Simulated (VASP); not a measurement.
Here is a VASP 6.6.1 calculation.

The input INCAR:

```
SYSTEM = TaC
  PREC = Accurate
  ENCUT = 600
  EDIFF = 1E-7
  ISMEAR = -1
  SIGMA = 0.1
  LREAL = .False.
  LASPH = .True.
  NELM = 120
  ALGO = Normal
  ISIF = 3
  LWAVE = .False.
  LCHARG = .False.
  GGA = CA
  IBRION = 2
  NSW = 60
  EDIFFG = -0.05
  PSTRESS = 20.0
  GGA_COMPAT = .False.
  NELMIN = 4
```

KPOINTS

```
Automatic mesh
0
Gamma
  13 13 13
  0 0 0
```

The input POSCAR:

```
TaC
1.0
    0.0000000000      2.2230000000      2.2230000000
    2.2230000000      0.0000000000      2.2230000000
    2.2230000000      2.2230000000      0.0000000000
Ta C
1 1
Direct
    0.0000000000      0.0000000000      0.0000000000
    0.5000000000      0.5000000000      0.5000000000
```

Potentials or basis: VASP PAW LDA potentials, release 64 (Ta_pv, C).

The run is started by

```console
$ cat potpaw_LDA.64/Ta_pv/POTCAR potpaw_LDA.64/C/POTCAR > POTCAR
$ mpirun -np 1 vasp_std > vasp.out
```

Predict the band gap on the k mesh.

zero (an odd number of electrons rules out a gap without spin polarisation).

What does it give for the relaxed cell?

a = 3.121 Å, b = 3.121 Å, c = 3.121 Å, α = 60.00°, β = 60.00°, γ = 60.00°.

What does it give for the relaxed volume?

10.75 Å³/atom.

The path:
| step | energy change (eV) | largest force (eV/Å) | pressure (GPa) | volume (Å³) |
| --- | --- | --- | --- | --- |
| 1 | 0.0000 | 0.0000 | -5.83 | 21.97 |
| 2 | 0.0897 | 0.0000 | 25.20 | 20.31 |
| 3 | -0.0062 | 0.0000 | 1.82 | 21.49 |

Caveat: the cell is relaxed towards a set pressure, so the run minimises the enthalpy, not the energy; spin-orbit coupling is left out, which moves the levels of the heavy elements; an odd number of electrons without spin polarisation forces a metal; a magnetic or distorted state may lie lower. Zero-point motion and thermal expansion aren't in these numbers.

Cost: the LDA cell relaxation behind this (2 atoms in its input) took 1.9 min of wall time on one MPI rank of Intel Xeon 8259CL. The host was shared with other jobs, which can slow a run.
